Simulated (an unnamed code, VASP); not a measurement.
## One calculation of C4F, two programs

```
CELL_PARAMETERS angstrom
3.93051 -2.72075 0.00000
3.93051 2.72075 0.00000
0.00000 0.00000 2.37102
ATOMIC_POSITIONS crystal
C 0.82139 0.17861 0.50000
C 0.10159 0.10159 0.00000
C 0.89841 0.89841 0.00000
C 0.17861 0.82139 0.50000
F 0.50000 0.50000 0.50000
```

Change from the starting cell: species swapped into the FeCl4 type (Cmmm, No. 65).

Alike in both runs: functional PBE; dispersion D3(BJ); k mesh 4 × 4 × 6; occupations gaussian, width 0.1 eV; no spin polarisation.

The unnamed code relaxed the structure, and its values are those at the end. VASP's run is a single point on that final structure, the one shown.

|  | VASP | unnamed code |
| --- | --- | --- |
| version | VASP 6.6.1 | unnamed code |
| potentials or method | VASP PAW PBE potentials, release 64 (C_h, F_h) | scalar-relativistic, plane waves, PAW |
| plane-wave cutoff (eV) | 1350 | 420 |
| valence electrons in the cell | 23 | 23 |

The unnamed code gave:

* gap on the k mesh at the Fermi level (eV): none
* pressure (GPa): 0.1
* rms of the force components (eV/Å): 0.003

Q: What did VASP give for the same quantities?

A: gap on the k mesh at the Fermi level (eV): none; pressure (GPa): -0.2; rms of the force components (eV/Å): 0.006.

A gap of «none» marks a metal or a gap that the smearing closes. The unnamed code's warnings: dispersion switch in reach.

The k mesh is coarse, so the values compare programs but aren't converged.

Run times:

|  | unnamed code | VASP |
| --- | --- | --- |
| wall time | 54 s | not given |
| run on | 1 thread | 1 core |
| processor | Intel Xeon Platinum 8259CL (Skylake/Cascade Lake) | Intel Xeon Platinum 8259CL (Skylake/Cascade Lake) |
| launch command | `dft run input.yaml --threads 1 --pin off --max-ram 2560MiB --backend cpu --events-out ev --progress --plain --runs-dir out` | `mpirun -np 1 vasp_std > vasp.out` |

Each time is that of a single run on a host shared with other jobs, which can slow it. The unnamed code's time covers its whole relaxation, of 26 steps. The unnamed code was a development build. These times show the scale of the cost.
